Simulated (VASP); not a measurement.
# Si12AgN16 (a cell with a defect) in VASP: settings compared, part 2 of 2

VASP 6.6.1. The steps go on from the part before.

**3. Single point, PBE0**

The input, POSCAR:

```
Si12AgN16
1.0
    7.6633883300      0.0000000000      0.0000000000
   -3.8316941700      6.6366889800      0.0000000000
    0.0000000000      0.0000000000      5.8522780000
Si N Ag
12 16 1
Direct
    0.2280589900      0.8218693200      0.3716403300
    0.4063377700      0.2285457600      0.1242627100
    0.8210838900      0.5937913000      0.1242666600
    0.1783373500      0.4075412700      0.3716646500
    0.5927571200      0.7721535200      0.3716585000
    0.7716804400      0.1791426300      0.1242676700
    0.2327197100      0.8239592800      0.8716436800
    0.4063338100      0.2285708000      0.6190190600
    0.8210848300      0.5937834000      0.6190375600
    0.1762524300      0.4101296400      0.8716786200
    0.5901695100      0.7675076200      0.8716712100
    0.7716505700      0.1791450800      0.6190172000
    0.3330809900      0.6672111900      0.3716818200
    0.6663313200      0.3338006000      0.1200739900
    0.9643066600      0.6709058300      0.3716555200
    0.2986014600      0.9650002000      0.1219680200
    0.6653204800      0.7015973300      0.1219694500
    0.3292364100      0.2946892300      0.3716445100
    0.0352147400      0.3350228000      0.1219911200
    0.7056281700      0.0359205300      0.3716545900
    0.3330782800      0.6672184400      0.8716619300
    0.6663154200      0.3338081100      0.6232362100
    0.9647695000      0.6756971800      0.8716533700
    0.2985372000      0.9650001200      0.6213232200
    0.6653165900      0.7015968400      0.6213509800
    0.3243827800      0.2902901300      0.8716545900
    0.0352050200      0.3350110400      0.6213500100
    0.7099495600      0.0354677300      0.8716411400
   -0.0002999900      0.0004868400     -0.1289491700
```

The input, INCAR.step1:

```
SYSTEM = Si12AgN16
ALGO     = Normal         ! electronic algorithm
EDIFF    = 1E-5           ! SCF threshold, eV
ENCUT    = 520            ! plane-wave cutoff, eV
GGA      = PE             ! functional
GGA_COMPAT= .FALSE.      
ISIF     = 2              ! what is computed and relaxed
ISMEAR   = -1             ! smearing method
LASPH    = .TRUE.         ! aspherical terms in the spheres
LCHARG   = .FALSE.        ! write CHGCAR
LREAL    = .FALSE.        ! projectors in reciprocal space
LWAVE    = .TRUE.         ! write WAVECAR
NBANDS   = 90             ! bands
NELECT   = 138.0        
NELM     = 120            ! most SCF steps
PREC     = Accurate       ! precision mode
SIGMA    = 0.01           ! smearing width, eV
```

The input, INCAR.step2:

```
SYSTEM = Si12AgN16
AEXX     = 0.25           ! exact-exchange fraction
ALGO     = Normal         ! electronic algorithm
EDIFF    = 1E-6           ! SCF threshold, eV
ENCUT    = 520            ! plane-wave cutoff, eV
GGA      = PE             ! functional
GGA_COMPAT= .FALSE.      
ISIF     = 2              ! what is computed and relaxed
ISMEAR   = -1             ! smearing method
ISTART   = 1            
LASPH    = .TRUE.         ! aspherical terms in the spheres
LCHARG   = .FALSE.        ! write CHGCAR
LHFCALC  = .TRUE.         ! exact exchange
LREAL    = .FALSE.        ! projectors in reciprocal space
LWAVE    = .FALSE.        ! write WAVECAR
NBANDS   = 90             ! bands
NELECT   = 138.0        
NELM     = 120            ! most SCF steps
PREC     = Accurate       ! precision mode
PRECFOCK = Fast         
SIGMA    = 0.01           ! smearing width, eV
```

The input, KPOINTS:

```
k-points
0
G
  1 1 1
  0 0 0
```

Potentials or basis: VASP PAW PBE potentials, release 64 (Si, N, Ag).

On the command line:

```console
> cat potpaw_PBE.64/Si/POTCAR potpaw_PBE.64/N/POTCAR potpaw_PBE.64/Ag/POTCAR > POTCAR
> cp INCAR.step1 INCAR
> mpirun -np 1 vasp_gam > vasp.out
> cp INCAR.step2 INCAR
> mpirun -np 1 vasp_gam > vasp.out
```

OUTCAR:

```text
SYSTEM = Si12AgN16
   AEXX = 0.25
   EDIFF = 1E-6
   ENCUT = 520
   GGA = PE
   ISIF = 2
   ISMEAR = -1
   ISTART = 1
   LASPH = .TRUE.
   LHFCALC = .TRUE.
   LREAL = .FALSE.
   NELECT = 138.0
   NELM = 120
   PREC = Accurate
   PRECFOCK = Fast

 ion  position               nearest neighbor table
   1  0.228  0.822  0.372-  13 1.73  16 1.74  24 1.74  15 1.76   7 2.93   7 2.93   4 3.00   5 3.00
                             2 3.07   8 3.07   3 3.07   9 3.07
   2  0.406  0.229  0.124-  18 1.73  14 1.74  16 1.76  26 1.76   8 2.90   8 2.96   3 3.01   6 3.01
                             1 3.07   4 3.07   7 3.07  29 3.08  10 3.11
   3  0.821  0.594  0.124-  15 1.73  14 1.74  17 1.76  23 1.76   9 2.90   9 2.96   6 3.01   2 3.01
                             5 3.07   1 3.07  11 3.07  29 3.08   7 3.11
   4  0.178  0.408  0.372-  13 1.73  19 1.74  27 1.74  18 1.76  10 2.93  10 2.93   1 3.00   5 3.00
                             6 3.07  12 3.07   8 3.07   2 3.07
   5  0.593  0.772  0.372-  13 1.73  17 1.74  25 1.74  20 1.76  11 2.93  11 2.93   4 3.00   1 3.00
                             3 3.07   9 3.07  12 3.07   6 3.07
[... 263 lines left out ...]
  band No.  band energies     occupation
      1     -13.7667      2.00000
      2     -12.2819      2.00000
      3     -12.2813      2.00000
      4     -11.5275      2.00000
      5     -11.4076      2.00000
      6     -11.4073      2.00000
[... 73 lines left out ...]
     80      13.8326      0.00000
     81      14.3455      0.00000
 [bands above 81 left out]

------------------------ aborting loop because EDIFF is reached ----------------------------------------

  FORCE on cell =-STRESS in cart. coord.  units (eV):
  Direction    XX          YY          ZZ          XY          YZ          ZX
  --------------------------------------------------------------------------------------
  -------------------------------------------------------------------------------------
  Total      -25.8890172    -25.8579027     -0.1149843      0.0067243     -0.0007366      0.0030943
  in kB     -139.3570358   -139.1895504     -0.6189450      0.0361962     -0.0039651      0.0166563
  external PRESSURE =     -93.0551771 kB  Pullay stress =       0.0000000 kB

 VOLUME and BASIS-vectors are now :
 -----------------------------------------------------------------------------
  energy-cutoff  :      520.00
  volume of cell :      297.64
      direct lattice vectors                 reciprocal lattice vectors
     7.663388330  0.000000000  0.000000000     0.130490582  0.075338772  0.000000000
    -3.831694170  6.636688980  0.000000000     0.000000000  0.150677545  0.000000000
     0.000000000  0.000000000  5.852278000     0.000000000  0.000000000  0.170873632

 POSITION                                       TOTAL-FORCE (eV/Angst)
 -----------------------------------------------------------------------------------
     -1.40145      5.45449      2.17494         0.007554     -0.018913     -0.000700
      2.23821      1.51679      0.72722         0.047337      0.005168     -0.028768
      4.01706      3.94081      0.72724        -0.020279     -0.041369     -0.029071
     -0.19491      2.70472      2.17508         0.011545      0.017991     -0.000887
      1.58387      5.12454      2.17505        -0.021385      0.003168     -0.001304
      5.22727      1.18891      0.72725        -0.028817      0.037891     -0.029474
[... 21 lines left out ...]
      5.30472      0.23539      5.10109         0.052944      0.005804      0.000521
      7.65922      0.00323      5.09763        -0.000138      0.000369      0.002524
 -----------------------------------------------------------------------------------
    total drift:                                0.000283     -0.000289      0.016842

  FREE ENERGIE OF THE ION-ELECTRON SYSTEM (eV)
  ---------------------------------------------------
  free  energy   TOTEN  =      -297.3285445833 eV

  energy  without entropy=     -297.3285445833  energy(sigma->0) =     -297.32854458
```

OUTCAR.step1:

```text
SYSTEM = Si12AgN16
   EDIFF = 1E-5
   ENCUT = 520
   GGA = PE
   ISIF = 2
[... 382 lines left out ...]
      1.58387      5.12454      2.17505        -0.001161      0.004412     -0.000890
      5.22727      1.18891      0.72725         0.004516     -0.004563     -0.004733
[... 21 lines left out ...]
      5.30472      0.23539      5.10109         0.010248     -0.000397      0.000149
      7.65922      0.00323      5.09763        -0.000008      0.000327      0.003796
 -----------------------------------------------------------------------------------
    total drift:                               -0.000482      0.000654     -0.000898

  FREE ENERGIE OF THE ION-ELECTRON SYSTEM (eV)
  ---------------------------------------------------
  free  energy   TOTEN  =      -233.8580738788 eV

  energy  without entropy=     -233.8580738788  energy(sigma->0) =     -233.85807388
```

Wall time 2.9 min (1 thread of Intel Xeon 8481C, shared host); peak memory 0.48 GiB.

Results:

* Free energy: -297.3285 eV
* Largest force: 0.107 eV/Å

Forces on the atoms (eV/Å):
```
Si   0.008 -0.019 -0.001
Si   0.047  0.005 -0.029
Si  -0.020 -0.041 -0.029
Si   0.012  0.018 -0.001
Si  -0.021  0.003 -0.001
Si  -0.029  0.038 -0.029
Si   0.063 -0.087  0.002
Si   0.049  0.004  0.030
Si  -0.020 -0.042  0.028
Si   0.043  0.097 -0.001
Si  -0.107 -0.013 -0.001
Si  -0.028  0.038  0.031
N    0.000  0.000  0.000
N    0.000  0.001  0.029
N   -0.041 -0.018  0.000
N   -0.061 -0.028 -0.037
N    0.006  0.066 -0.036
N    0.037 -0.027  0.000
N    0.055 -0.041 -0.038
N    0.003  0.043 -0.001
N    0.000 -0.001  0.001
N    0.002  0.000 -0.028
N   -0.034  0.045 -0.001
N   -0.059 -0.026  0.037
N    0.008  0.066  0.037
N   -0.020 -0.049 -0.001
N    0.056 -0.041  0.037
N    0.053  0.006  0.001
Ag   0.000  0.000  0.003
```

Caveat: the k points lie up to 1.07 Å⁻¹ apart, too coarse for converged energies, forces and pressures; the cell carries a net charge on a neutralising background, which shifts energy and pressure; the cell is charged against a uniform background, so pressure and absolute levels hang on convention; the PAW data sets were made with another functional, which shifts forces and pressure a little.

**4. Single point, PBE0**

The input, POSCAR:

```
Si12AgN16
1.0
    7.6633883300      0.0000000000      0.0000000000
   -3.8316941700      6.6366889800      0.0000000000
    0.0000000000      0.0000000000      5.8522780000
Si N Ag
12 16 1
Direct
    0.2280342100      0.8219796700      0.3732818300
    0.4096620500      0.2336278000      0.1206394700
    0.8234414200      0.5910669500      0.1206531200
    0.1787238800      0.4072759900      0.3732802300
    0.5934383400      0.7726912700      0.3732866300
    0.7670895400      0.1772883600      0.1206426800
    0.2280498900      0.8219919100      0.8680010800
    0.4070967700      0.2289889800      0.6206426600
    0.8213730500      0.5936235500      0.6206542400
    0.1787180100      0.4072799800      0.8680063000
    0.5934239600      0.7726848500      0.8679989600
    0.7717119400      0.1793593700      0.6206500200
    0.3334013500      0.6673120300      0.3691722800
    0.6667319700      0.3339977600      0.1206739400
    0.9645085600      0.6660822500      0.3709701500
    0.2897202200      0.9656654700      0.1206364500
    0.6754413800      0.7110263300      0.1206419800
    0.3346093400      0.2996362200      0.3709569200
    0.0350458600      0.3252509900      0.1206454000
    0.7010421600      0.0362214500      0.3709605400
    0.3333900600      0.6673026800      0.8720699200
    0.6667291800      0.3340003600      0.6206715100
    0.9645046300      0.6660796500      0.8703349300
    0.2940552200      0.9652421000      0.6206399300
    0.6706881100      0.7066913800      0.6206432900
    0.3346256000      0.2996500000      0.8703243100
    0.0354684200      0.3300459200      0.6206402900
    0.7010416800      0.0362211900      0.8703300600
    0.0001043000      0.0007645200      0.1207385700
```

The input, INCAR.step1:

```
PREC     = Accurate       # precision mode
ENCUT    = 520            # plane-wave cutoff, eV
EDIFF    = 1E-5           # SCF threshold, eV
ISMEAR   = -1             # smearing method
SIGMA    = 0.01           # smearing width, eV
LREAL    = False          # projectors in reciprocal space
LASPH    = True           # aspherical terms in the spheres
NELM     = 120            # most SCF steps
ALGO     = Normal         # electronic algorithm
ISIF     = 2              # what is computed and relaxed
LWAVE    = True           # write WAVECAR
LCHARG   = False          # write CHGCAR
NBANDS   = 90             # bands
GGA      = PE             # functional
NELECT   = 138.0        
GGA_COMPAT= False
```

The input, INCAR.step2:

```
PREC     = Accurate       # precision mode
ENCUT    = 520            # plane-wave cutoff, eV
EDIFF    = 1E-6           # SCF threshold, eV
ISMEAR   = -1             # smearing method
SIGMA    = 0.01           # smearing width, eV
LREAL    = False          # projectors in reciprocal space
LASPH    = True           # aspherical terms in the spheres
NELM     = 120            # most SCF steps
ALGO     = Normal         # electronic algorithm
ISIF     = 2              # what is computed and relaxed
LWAVE    = False          # write WAVECAR
LCHARG   = False          # write CHGCAR
GGA      = PE             # functional
LHFCALC  = True           # exact exchange
AEXX     = 0.25           # exact-exchange fraction
PRECFOCK = Fast         
NBANDS   = 90             # bands
ISTART   = 1            
NELECT   = 138.0        
GGA_COMPAT= False
```

The input, KPOINTS:

```
Automatic mesh
0
Gamma
  1 1 1
```

Potentials or basis: VASP PAW PBE potentials, release 64 (Si, N, Ag).

On the command line:

```console
> cat potpaw_PBE.64/Si/POTCAR potpaw_PBE.64/N/POTCAR potpaw_PBE.64/Ag/POTCAR > POTCAR
> cp INCAR.step1 INCAR
> mpirun -np 1 vasp_gam > vasp.out
> cp INCAR.step2 INCAR
> mpirun -np 1 vasp_gam > vasp.out
```

OUTCAR:

```text
PREC = Accurate
   ENCUT = 520
   EDIFF = 1E-6
   ISMEAR = -1
   LREAL = False
   LASPH = True
   NELM = 120
   ISIF = 2
   GGA = PE
   LHFCALC = True
   AEXX = 0.25
   PRECFOCK = Fast
   ISTART = 1
   NELECT = 138.0

 ion  position               nearest neighbor table
   1  0.228  0.822  0.373-  24 1.73  13 1.74  15 1.76  16 1.76   7 2.90   7 2.96   5 3.01   4 3.01
                             9 3.07   8 3.07   3 3.07  29 3.08   2 3.11
   2  0.410  0.234  0.121-  14 1.72  26 1.74  18 1.74  16 1.78  29 2.73   8 2.93   8 2.93   6 2.98
                             3 2.98   4 3.07  10 3.07   7 3.11   1 3.11
   3  0.823  0.591  0.121-  14 1.72  23 1.74  15 1.74  17 1.78  29 2.73   9 2.93   9 2.93   6 2.98
                             2 2.98   1 3.07   7 3.07   5 3.11  11 3.11
   4  0.179  0.407  0.373-  27 1.73  13 1.74  18 1.76  19 1.76  10 2.90  10 2.96   1 3.01   5 3.01
                             8 3.07  12 3.07   2 3.07  29 3.08   6 3.11
   5  0.593  0.773  0.373-  25 1.73  13 1.74  20 1.76  17 1.76  11 2.90  11 2.96   1 3.01   4 3.01
                            12 3.07   9 3.07   6 3.07  29 3.08   3 3.11
   6  0.767  0.177  0.121-  14 1.72  28 1.74  20 1.74  19 1.78  29 2.73  12 2.93  12 2.93   2 2.98
                             3 2.98   5 3.07  11 3.07  10 3.11   4 3.11
   7  0.228  0.822  0.868-  24 1.73  21 1.74  23 1.76  16 1.76   1 2.90   1 2.96  11 3.01  10 3.01
[... 341 lines left out ...]
     81      14.3410      0.00000
 [bands above 81 left out]

------------------------ aborting loop because EDIFF is reached ----------------------------------------

  FORCE on cell =-STRESS in cart. coord.  units (eV):
  Direction    XX          YY          ZZ          XY          YZ          ZX
  --------------------------------------------------------------------------------------
  -------------------------------------------------------------------------------------
  Total      -25.8552251    -25.8510593     -0.1131403      0.0008746      0.0011258     -0.0000401
  in kB     -139.1751372   -139.1527137     -0.6090185      0.0047076      0.0060601     -0.0002158
  external PRESSURE =     -92.9789565 kB  Pullay stress =       0.0000000 kB

 VOLUME and BASIS-vectors are now :
 -----------------------------------------------------------------------------
  energy-cutoff  :      520.00
  volume of cell :      297.64
      direct lattice vectors                 reciprocal lattice vectors
     7.663388330  0.000000000  0.000000000     0.130490582  0.075338772  0.000000000
    -3.831694170  6.636688980  0.000000000     0.000000000  0.150677545  0.000000000
     0.000000000  0.000000000  5.852278000     0.000000000  0.000000000  0.170873632

 POSITION                                       TOTAL-FORCE (eV/Angst)
 -----------------------------------------------------------------------------------
     -1.40206      5.45522      2.18455         0.031354     -0.039484     -0.031313
      2.24421      1.55052      0.70602         0.098884      0.015124     -0.000633
      4.04556      3.92273      0.70610        -0.034655     -0.091625     -0.001601
     -0.19093      2.70296      2.18454         0.019967      0.048870     -0.028597
      1.58703      5.12811      2.18458        -0.051658     -0.005340     -0.031689
      5.19919      1.17661      0.70603        -0.065221      0.074421      0.000093
[... 21 lines left out ...]
      5.23357      0.24039      5.09341         0.064252      0.027214      0.037621
     -0.00213      0.00507      0.70660         0.001746     -0.008114     -0.001522
 -----------------------------------------------------------------------------------
    total drift:                                0.000116     -0.000351      0.021653

  FREE ENERGIE OF THE ION-ELECTRON SYSTEM (eV)
  ---------------------------------------------------
  free  energy   TOTEN  =      -297.3285210824 eV

  energy  without entropy=     -297.3285210824  energy(sigma->0) =     -297.32852108
```

It took 3.6 min on 1 thread of Intel Xeon (Emerald Rapids), shared host; peak memory 0.48 GiB.

What came out:

```yaml
Free_energy: -297.3285 eV
Largest_force: 0.100 eV/Å
```

Forces in eV/Å, atoms in the order of the input:
```
Si   0.031 -0.039 -0.031
Si   0.099  0.015 -0.001
Si  -0.035 -0.092 -0.002
Si   0.020  0.049 -0.029
Si  -0.052 -0.005 -0.032
Si  -0.065  0.074  0.000
Si   0.028 -0.042  0.029
Si   0.010 -0.001 -0.001
Si  -0.006 -0.008  0.000
Si   0.022  0.046  0.027
Si  -0.049 -0.005  0.030
Si  -0.003  0.008 -0.002
N   -0.001  0.000  0.022
N    0.000  0.000  0.000
N   -0.057  0.042 -0.038
N   -0.049 -0.008  0.002
N    0.018  0.046  0.001
N   -0.007 -0.069 -0.036
N    0.029 -0.034  0.000
N    0.065  0.028 -0.036
N    0.000  0.002 -0.018
N   -0.001 -0.001  0.000
N   -0.055  0.043  0.039
N    0.000 -0.045  0.000
N   -0.039  0.022  0.001
N   -0.009 -0.068  0.038
N    0.038  0.022  0.001
N    0.064  0.027  0.038
Ag   0.002 -0.008 -0.002
```

Caveat: the k points lie up to 1.07 Å⁻¹ apart, too coarse for converged energies, forces and pressures; the cell carries a net charge on a neutralising background, which shifts energy and pressure; the cell is charged against a uniform background, so pressure and absolute levels hang on convention; the PAW data sets were made with another functional, which shifts forces and pressure a little.
